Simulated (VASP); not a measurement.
# Pt5Se9 (a cell with a defect) in VASP: a series of runs

Pt5Se9 (a cell with a defect) is run at these levels: PBE; tasks: single point, relaxation of the atoms.

All numbers are computed with VASP 6.6.1; they aren't measurements. Logs are shortened: lines on timing, memory, paths and dates and some standing lists are left out, and cuts for length are marked.

**1. The cell of the first run**

The cell holds a defect, 28 atoms: a = 9.192 Å, b = 9.192 Å, c = 9.192 Å, α = 75.50°, β = 75.50°, γ = 75.50°.

**2. Single point, PBE, collinear spin (with an interstitial atom, then relaxed in part)**

File INCAR:

```
SYSTEM = Pt5Se9
PREC     = Accurate       ! precision mode
ENCUT    = 520            ! plane-wave cutoff, eV
EDIFF    = 1E-6           ! SCF threshold, eV
ISMEAR   = 0              ! smearing method
SIGMA    = 0.01           ! smearing width, eV
LREAL    = Auto         
LASPH    = .TRUE.         ! aspherical terms in the spheres
NELM     = 150            ! most SCF steps
ALGO     = Normal         ! electronic algorithm
ISIF     = 2              ! what is computed and relaxed
LWAVE    = .FALSE.        ! write WAVECAR
LCHARG   = .TRUE.         ! write CHGCAR
ISPIN    = 2              ! spin polarisation
MAGMOM   = 0 0 0 0 0 0 0 0 0 0.25 0 0 0.25 0.25 0 0 0 0 0 0 0 0 0.25 0 0 0 0 0 ! initial moments
LORBIT   = 11             ! projections on sites
LMAXMIX  = 4              ! l up to which the mixer works
GGA      = PE             ! functional
LELF     = .TRUE.         ! ELF
LVHAR    = .TRUE.       
NELECT   = 207.0        
NBANDS   = 128            ! bands
LUSENCCL = .FALSE.
```

File KPOINTS:

```
Automatic mesh
0
Gamma
  2 2 2
  0.5 0.5 0.5
```

File POSCAR:

```
Pt5Se9
1.0
   -5.6273392766     -3.2489458462      6.5013337589
    5.6273392766     -3.2489458462      6.5013337589
    0.0000000000      6.4978916924      6.5013337589
Pt Se
10 18
Direct
    0.6653015037      0.3347629826      0.0024327457
    0.6676115524      0.0057260406      0.3358078630
    0.3336826230      0.6663692474      0.0024290114
    1.0022329940      1.0033046932      0.0034407877
    0.3234184281      0.3244862373      0.3294083326
    0.6672619443      0.6683393569      0.6686124971
    0.3289112874     -0.0037126693      0.6698628758
    1.0046354203      0.6686775468      0.3357854644
    0.9952087635      0.3299772635      0.6698532737
    0.1272436906      0.1283224977      0.3002300189
    0.7161941703      0.7172912705      0.3784724478
    0.7070186429      0.3792401177      0.7143281292
    0.3723938561      0.0301103687      0.3830485620
    0.0290366879      0.3734476956      0.3830360687
    0.3781671912      0.7081012786      0.7143254109
    0.7132678744      0.0453853881      0.0477864785
    0.3767006545      0.3777702800      0.0390176693
    0.0398075846      0.0408750066      0.7163162610
    0.0443023393      0.7143402359      0.0477643807
    0.6111334452      0.2926902353      0.2917145665
    0.6188185623      0.9581899035      0.6254037604
    0.2915962802      0.6122015427      0.2917066806
    0.9649987877      0.9660630581      0.2900724081
    0.2842715721      0.2853502767      0.6199472153
    0.6225119971      0.6235892977      0.9579737139
    0.2916466854      0.9564661497      0.9571729510
    0.9571147812      0.6198805180      0.6253780838
    0.9553996302      0.2927242733      0.9571610188
```

Potentials or basis: VASP PAW PBE potentials, release 64 (Pt, Se).

On the command line:

```sh
$ cat potpaw_PBE.64/Pt/POTCAR potpaw_PBE.64/Se/POTCAR > POTCAR
$ mpirun -np 1 vasp_std > vasp.out
```

OUTCAR:

```text
SYSTEM = Pt5Se9
   PREC = Accurate
   ENCUT = 520
   EDIFF = 1E-6
   ISMEAR = 0
   LREAL = Auto
   LASPH = .TRUE.
   NELM = 150
   ISIF = 2
   ISPIN = 2
   LORBIT = 11
   GGA = PE
   NELECT = 207.0

 ion  position               nearest neighbor table
   1  0.665  0.335  0.002-  12 2.52  25 2.53  20 2.53  16 2.53  17 2.53  28 2.54
   2  0.668  0.006  0.336-  20 2.51  16 2.52  11 2.52  21 2.53  13 2.60  23 2.60
   3  0.334  0.666  0.002-  15 2.52  25 2.53  22 2.53  19 2.53  17 2.53  26 2.54
   4  0.002  0.003  0.003-  23 2.52  18 2.52  16 2.53  19 2.53  26 2.53  28 2.53
   5  0.323  0.324  0.329-  22 2.53  20 2.53  17 2.53  24 2.55  13 2.57  14 2.57  10 2.95
   6  0.667  0.668  0.669-  25 2.53  15 2.53  12 2.53  11 2.53  27 2.53  21 2.53
   7  0.329  0.996  0.670-  13 2.52  15 2.52  26 2.52  24 2.53  18 2.53  21 2.54
   8  0.005  0.669  0.336-  22 2.51  19 2.52  11 2.52  27 2.53  14 2.60  23 2.60
   9  0.995  0.330  0.670-  14 2.52  12 2.52  28 2.52  24 2.53  18 2.53  27 2.54
  10  0.127  0.128  0.300-  23 2.39  14 2.44  13 2.44   5 2.95
  11  0.716  0.717  0.378-   2 2.52   8 2.52   6 2.53
  12  0.707  0.379  0.714-   9 2.52   1 2.52   6 2.53
  13  0.372  0.030  0.383-  10 2.44   7 2.52   5 2.57   2 2.60
  14  0.029  0.373  0.383-  10 2.44   9 2.52   5 2.57   8 2.60
  15  0.378  0.708  0.714-   7 2.52   3 2.52   6 2.53
  16  0.713  0.045  0.048-   2 2.52   1 2.53   4 2.53
  17  0.377  0.378  0.039-   3 2.53   1 2.53   5 2.53
  18  0.040  0.041  0.716-   4 2.52   9 2.53   7 2.53
  19  0.044  0.714  0.048-   8 2.52   3 2.53   4 2.53
  20  0.611  0.293  0.292-   2 2.51   1 2.53   5 2.53
  21  0.619  0.958  0.625-   2 2.53   6 2.53   7 2.54
  22  0.292  0.612  0.292-   8 2.51   3 2.53   5 2.53
  23  0.965  0.966  0.290-  10 2.39   4 2.52   2 2.60   8 2.60
  24  0.284  0.285  0.620-   7 2.53   9 2.53   5 2.55
  25  0.623  0.624  0.958-   1 2.53   3 2.53   6 2.53
  26  0.292  0.956  0.957-   7 2.52   4 2.53   3 2.54
  27  0.957  0.620  0.625-   8 2.53   6 2.53   9 2.54
  28  0.955  0.293  0.957-   9 2.52   4 2.53   1 2.54

  LATTYP: Found a trigonal (rhomboedric) cell.
 ALAT       =     9.1918407890
 COS(alpha) =     0.2503971852

  Lattice vectors:

 A1 = (  -5.6273392766,  -3.2489458462,   6.5013337589)
 A2 = (   5.6273392766,  -3.2489458462,   6.5013337589)
 A3 = (   0.0000000000,   6.4978916924,   6.5013337589)

Analysis of symmetry for initial positions (statically):
=====================================================================
 Subroutine PRICEL returns:
 Original cell was already a primitive cell.

 Routine SETGRP: Setting up the symmetry group for a
 trigonal (rhombohedral) supercell.

 Subroutine GETGRP returns: Found  1 space group operations
 (whereof  1 operations were pure point group operations)
 out of a pool of 12 trial point group operations.

The static configuration has the point symmetry C_1 .

[... 206 lines left out ...]
  energy without entropy =     -137.39104275  energy(sigma->0) =     -137.39104275

 E-fermi :   3.4773     XC(G=0):  -9.1864

 val. band max:        3.4163341864   @ k =   0.2500   0.2500  -0.2500
 cond. band min:       3.5242255016   @ k =  -0.2500   0.2500   0.2500
 fundamental gap:      0.1078913152
 Fermi energy:         3.4773093430

 spin component 1

 k-point     1 :       0.2500    0.2500    0.2500
  band No.  band energies     occupation
      1     -10.9477      1.00000
      2     -10.3181      1.00000
      3     -10.2560      1.00000
      4     -10.0773      1.00000
      5      -9.8900      1.00000
      6      -9.8333      1.00000
[... 461 lines left out ...]
    114       5.1270      0.00000
    115       5.2451      0.00000
 Fermi energy:         3.4773093430

 spin component 2

 k-point     1 :       0.2500    0.2500    0.2500
  band No.  band energies     occupation
      1     -10.9477      1.00000
      2     -10.3181      1.00000
      3     -10.2560      1.00000
      4     -10.0773      1.00000
      5      -9.8900      1.00000
      6      -9.8333      1.00000
[... 461 lines left out ...]
    114       5.1270      0.00000
    115       5.2451      0.00000
 [bands above 115 left out]

------------------------ aborting loop because EDIFF is reached ----------------------------------------

  FORCE on cell =-STRESS in cart. coord.  units (eV):
  Direction    XX          YY          ZZ          XY          YZ          ZX
  --------------------------------------------------------------------------------------
  -------------------------------------------------------------------------------------
  Total       -6.0938603     -6.7223926    -12.3759605      0.0059533      0.9100060     -0.0033435
  in kB      -13.6900107    -15.1020244    -27.8029073      0.0133743      2.0443514     -0.0075112
  external PRESSURE =     -18.8649808 kB  Pullay stress =       0.0000000 kB

 VOLUME and BASIS-vectors are now :
 -----------------------------------------------------------------------------
  energy-cutoff  :      520.00
  volume of cell :      713.18
      direct lattice vectors                 reciprocal lattice vectors
    -5.627339277 -3.248945846  6.501333759    -0.088851938 -0.051298690  0.051271531
     5.627339277 -3.248945846  6.501333759     0.088851938 -0.051298690  0.051271531
     0.000000000  6.497891692  6.501333759     0.000000000  0.102597381  0.051271531

 POSITION                                       TOTAL-FORCE (eV/Angst)
 -----------------------------------------------------------------------------------
     -1.86005     -3.23335      6.51757         0.001319      0.005059      0.000917
     -3.72465     -0.00559      6.56079         0.002566     -0.000880     -0.000998
      1.87214     -3.23333      6.51746        -0.003773      0.002776      0.001584
      0.00603      0.00437      0.05837         0.000914     -0.003996      0.008997
      0.00601      0.03545      6.35384         0.000609     -0.003874      0.010720
      0.00606      0.00528     13.03006         0.000516      0.000462     -0.006230
[... 20 lines left out ...]
     -1.89773     -1.05993     14.31836        -0.003960      0.003425     -0.002258
     -3.72910      2.16444     14.33729        -0.004511     -0.003312     -0.000867
 -----------------------------------------------------------------------------------
    total drift:                                0.017682      0.013586     -0.001057

  FREE ENERGIE OF THE ION-ELECTRON SYSTEM (eV)
  ---------------------------------------------------
  free  energy   TOTEN  =      -137.3910427470 eV

  energy  without entropy=     -137.3910427470  energy(sigma->0) =     -137.39104275

 total charge

# of ion       s       p       d       tot
------------------------------------------
    1        0.669   0.677   7.977   9.323
    2        0.664   0.620   8.016   9.300
    3        0.669   0.677   7.977   9.323
    4        0.670   0.680   7.987   9.337
    5        0.657   0.665   7.980   9.301
    6        0.667   0.671   7.976   9.313
[... 20 lines left out ...]
   27        1.478   2.222   0.054   3.755
   28        1.481   2.211   0.056   3.748
--------------------------------------------------
tot         33.270  46.206  81.207 160.684

 magnetization (x)

# of ion       s       p       d       tot
------------------------------------------
    1       -0.000  -0.000  -0.000  -0.000
    2        0.000   0.000  -0.000   0.000
    3       -0.000  -0.000  -0.000  -0.000
    4       -0.000  -0.000  -0.000  -0.000
    5        0.000   0.000  -0.000  -0.000
    6       -0.000  -0.000   0.000  -0.000
[... 20 lines left out ...]
   27        0.000  -0.000   0.000  -0.000
   28       -0.000  -0.000   0.000  -0.000
--------------------------------------------------
tot         -0.000  -0.000  -0.000  -0.000
```

stdout:

```text
Offloading initialized ...    1 GPUs detected
 POSCAR found type information on POSCAR PtSe
 POSCAR found :  2 types and      28 ions
 scaLAPACK will be used selectively (only on CPU)
 LDA part: xc-table for (Slater+PW92), standard interpolation
 POSCAR, INCAR and KPOINTS ok, starting setup
 FFT: planning ... GRIDC
 FFT: planning ... GRID_SOFT
 FFT: planning ... GRID
 WAVECAR not read
 entering main loop
 the old and the new charge density differ
 old charge density:   208.00000 new  207.00000
    0.376E+01
```

It took 2.6 min on 1 × NVIDIA H100 80GB with 1 thread of AMD EPYC 7R13 (Zen 3), shared host; peak memory 1.9 GiB.

What came out:

```yaml
Free_energy: -137.3910 eV
Largest_force: 0.024 eV/Å
Net_moment: 0.00 μB per cell
Valence_electrons_inside_the_program's_atomic_spheres: Pt 9.32, 9.30, 9.34, 9.31, 9.22 (each value once); Se 3.76, 3.75 (each value once)
```

Forces in eV/Å, atoms in the order of the input:
```
Pt   0.001  0.005  0.001
Pt   0.003 -0.001 -0.001
Pt  -0.004  0.003  0.002
Pt   0.001 -0.004  0.009
Pt   0.001 -0.004  0.011
Pt   0.001  0.000 -0.006
Pt  -0.003 -0.004  0.002
Pt  -0.004  0.001  0.000
Pt   0.001 -0.002  0.000
Pt   0.001 -0.015  0.004
Se  -0.002  0.009 -0.004
Se   0.008 -0.002  0.007
Se  -0.004  0.004  0.002
Se   0.009  0.004  0.002
Se   0.004 -0.002  0.006
Se  -0.005  0.001  0.006
Se  -0.002  0.003  0.002
Se   0.000 -0.006  0.006
Se   0.002  0.003  0.007
Se  -0.001 -0.005 -0.011
Se   0.000  0.003 -0.009
Se   0.001 -0.004 -0.009
Se  -0.002  0.017 -0.017
Se  -0.003 -0.002 -0.006
Se   0.005 -0.001  0.000
Se   0.005 -0.002  0.000
Se  -0.004  0.003 -0.002
Se  -0.005 -0.003 -0.001
```

Caveat: the k points lie up to 0.36 Å⁻¹ apart; the cell carries a net charge on a neutralising background, which shifts energy and pressure; the cell differs from its parent crystal (with an interstitial atom, then relaxed in part); the cell is charged against a uniform background, so pressure and absolute levels hang on convention; spin-orbit coupling is left out, which moves the levels of the heavy elements.

**3. Relaxation of the atoms, PBE (with an interstitial atom)**

File INCAR:

```
ALGO = Normal
EDIFF = 1E-6
EDIFFG = -0.025
ENCUT = 520
GGA = PE
IBRION = 2
ISIF = 2
ISMEAR = 0
LASPH = T
LCHARG = F
LREAL = Auto
LUSENCCL = F
LWAVE = F
NELECT = 206.0
NELM = 60
NSW = 65
PREC = Accurate
SIGMA = 0.01
```

KPOINTS is that of step 2.

POSCAR, as its differences from that of step 2:

```diff
@@ -17,7 +17,7 @@
     0.9952087635      0.3299772635      0.6698532737
-    0.1272436906      0.1283224977      0.3002300189
+    0.1261013396      0.1280579238      0.3005292968
     0.7161941703      0.7172912705      0.3784724478
     0.7070186429      0.3792401177      0.7143281292
-    0.3723938561      0.0301103687      0.3830485620
-    0.0290366879      0.3734476956      0.3830360687
+    0.3698140817      0.0332896737      0.3835606086
+    0.0293607379      0.3701600728      0.3835001404
     0.3781671912      0.7081012786      0.7143254109
@@ -30,3 +30,3 @@
     0.2915962802      0.6122015427      0.2917066806
-    0.9649987877      0.9660630581      0.2900724081
+    0.9644151922      0.9693960812      0.2891075855
     0.2842715721      0.2853502767      0.6199472153
```

Potentials or basis: VASP PAW PBE potentials, release 64 (Pt, Se).

On the command line:

```sh
$ cat potpaw_PBE.64/Pt/POTCAR potpaw_PBE.64/Se/POTCAR > POTCAR
$ mpirun -np 1 vasp_std > vasp.out
```

Run time: 4.9 min. Hardware: 1 × NVIDIA H100 80GB with 1 thread of AMD EPYC 7R13 (Zen 3), shared host; peak memory 1.7 GiB.

Results (log left out):

```
Free energy                  : -140.7317 eV
Energy gained by relaxing    : 0.9 meV/atom
Ionic steps                  : 8
Largest force after relaxing : 0.019 eV/Å
```

Forces on the atoms (eV/Å):
```
Pt   0.001 -0.002  0.004
Pt   0.001  0.001 -0.006
Pt   0.002  0.001  0.004
Pt   0.000  0.000 -0.014
Pt  -0.005  0.008  0.009
Pt   0.002  0.001 -0.004
Pt   0.000 -0.001  0.006
Pt  -0.006 -0.001 -0.005
Pt   0.000  0.000  0.008
Pt   0.007 -0.014 -0.011
Se  -0.007 -0.003  0.001
Se   0.001 -0.002  0.003
Se  -0.005 -0.001  0.007
Se   0.002  0.012 -0.003
Se   0.004  0.003  0.002
Se   0.003  0.002 -0.010
Se   0.003  0.000 -0.001
Se   0.002 -0.004 -0.005
Se  -0.003  0.008 -0.007
Se  -0.013 -0.002  0.006
Se  -0.004 -0.002  0.004
Se   0.001  0.004  0.000
Se   0.010 -0.003 -0.006
Se  -0.005 -0.003  0.011
Se   0.003  0.004  0.012
Se   0.002 -0.002 -0.002
Se   0.004 -0.005  0.003
Se   0.000  0.000 -0.002
```

Step by step:
```
step  energy change (eV)  largest force (eV/Å)  pressure (GPa)
   1              0.0000                0.4723           -4.16
   2             -0.0194                0.1340           -4.08
   3             -0.0210                0.0929           -4.04
   4             -0.0224                0.0537           -4.02
   5             -0.0229                0.0437           -4.00
   6             -0.0236                0.0269           -3.99
   7             -0.0238                0.0251           -3.99
   8             -0.0241                0.0192           -4.01
```

Final structure:
```yaml
crystal:
  lattice:
    - [-5.62734, -3.24895, 6.50133]
    - [5.62734, -3.24895, 6.50133]
    - [0.00000, 6.49789, 6.50133]
  atoms:
    - { symbol: Pt, position: [0.66532, 0.33470, 0.00322] }
    - { symbol: Pt, position: [0.66751, 0.00563, 0.33538] }
    - { symbol: Pt, position: [0.33351, 0.66660, 0.00317] }
    - { symbol: Pt, position: [0.00156, 0.00287, 0.00264] }
    - { symbol: Pt, position: [0.32285, 0.32440, 0.32942] }
    - { symbol: Pt, position: [0.66725, 0.66843, 0.66835] }
    - { symbol: Pt, position: [0.32881, 0.99669, 0.67040] }
    - { symbol: Pt, position: [0.00420, 0.66893, 0.33530] }
    - { symbol: Pt, position: [0.99538, 0.33007, 0.67032] }
    - { symbol: Pt, position: [0.12805, 0.12935, 0.29870] }
    - { symbol: Se, position: [0.71557, 0.71711, 0.37846] }
    - { symbol: Se, position: [0.70750, 0.37960, 0.71526] }
    - { symbol: Se, position: [0.37184, 0.03092, 0.38438] }
    - { symbol: Se, position: [0.02951, 0.37346, 0.38422] }
    - { symbol: Se, position: [0.37844, 0.70881, 0.71516] }
    - { symbol: Se, position: [0.71275, 0.04577, 0.04774] }
    - { symbol: Se, position: [0.37721, 0.37843, 0.03904] }
    - { symbol: Se, position: [0.04058, 0.04189, 0.71589] }
    - { symbol: Se, position: [0.04449, 0.71409, 0.04756] }
    - { symbol: Se, position: [0.61036, 0.29281, 0.29188] }
    - { symbol: Se, position: [0.61874, 0.95764, 0.62495] }
    - { symbol: Se, position: [0.29140, 0.61213, 0.29176] }
    - { symbol: Se, position: [0.96497, 0.96602, 0.28808] }
    - { symbol: Se, position: [0.28417, 0.28555, 0.61994] }
    - { symbol: Se, position: [0.62211, 0.62331, 0.95743] }
    - { symbol: Se, position: [0.29051, 0.95605, 0.95766] }
    - { symbol: Se, position: [0.95648, 0.61996, 0.62488] }
    - { symbol: Se, position: [0.95483, 0.29171, 0.95761] }
```

Levels at points of the mesh, in eV from the Fermi level:
| k point | band 101 | band 102 | band 103 | band 104 | band 105 | band 106 |
| --- | --- | --- | --- | --- | --- | --- |
| (0.25, 0.25, 0.25) | -0.53 | -0.40 | -0.18 | -0.09 | 1.05 | 1.33 |

Caveat: the k points lie up to 0.36 Å⁻¹ apart; the cell carries a net charge on a neutralising background, which shifts energy and pressure; the cell differs from its parent crystal (with an interstitial atom); the cell is charged against a uniform background, so pressure and absolute levels hang on convention; spin-orbit coupling is left out, which moves the levels of the heavy elements.

(Continued in part 2 of 2.)
